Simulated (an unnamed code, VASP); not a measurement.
**One calculation of Mg, two programs**

```
CELL_PARAMETERS angstrom
3.15550 0.00000 0.00000
-1.57775 2.73275 0.00000
0.00000 0.00000 10.24961
ATOMIC_POSITIONS crystal
Mg 0.66667 0.33333 0.75000
Mg 0.00000 0.00000 0.50000
Mg 0.33333 0.66667 0.25000
Mg 0.00000 0.00000 0.00000
```

Change from the starting cell: volume scaled by 0.98.

Alike in both runs: task single point; functional PBEsol; k mesh 10 × 10 × 3; occupations fermi-dirac, width 0.05 eV; no spin polarisation.

```csv
,VASP,unnamed code
version,VASP 6.6.1,unnamed code
potentials or method,"VASP PAW PBE potentials, release 64 (Mg), cutoff 520 eV","all-electron LAPW, scalar-relativistic"
```

|  | VASP | unnamed code | unnamed code less VASP |
| --- | --- | --- | --- |
| gap on the k mesh at the Fermi level (eV) | none | none | - |
| pressure (GPa) | 0.9 | 0.9 | +0.02 |
| traceless stress, the component that is largest in VASP (GPa) | 0.54 | 0.55 | +0.008 |

VASP's potentials were made for PBE, not for PBEsol. A gap of «none» marks a metal or a gap that the smearing closes. The unnamed code ran all-electron here, and VASP with PAW potentials.

Time and hardware:

- unnamed code: 4.2 s of wall time on 2 threads of an Arm Neoverse N1, started by `dft run input.yaml --threads 2 --pin off --max-ram 8192MiB --backend cpu --events-out ev --progress --plain --runs-dir out`.

Each run was timed once on a host shared with other jobs, which can slow it. A time includes anything else that the run computed. The unnamed code was a development build. These times show the scale of the cost.
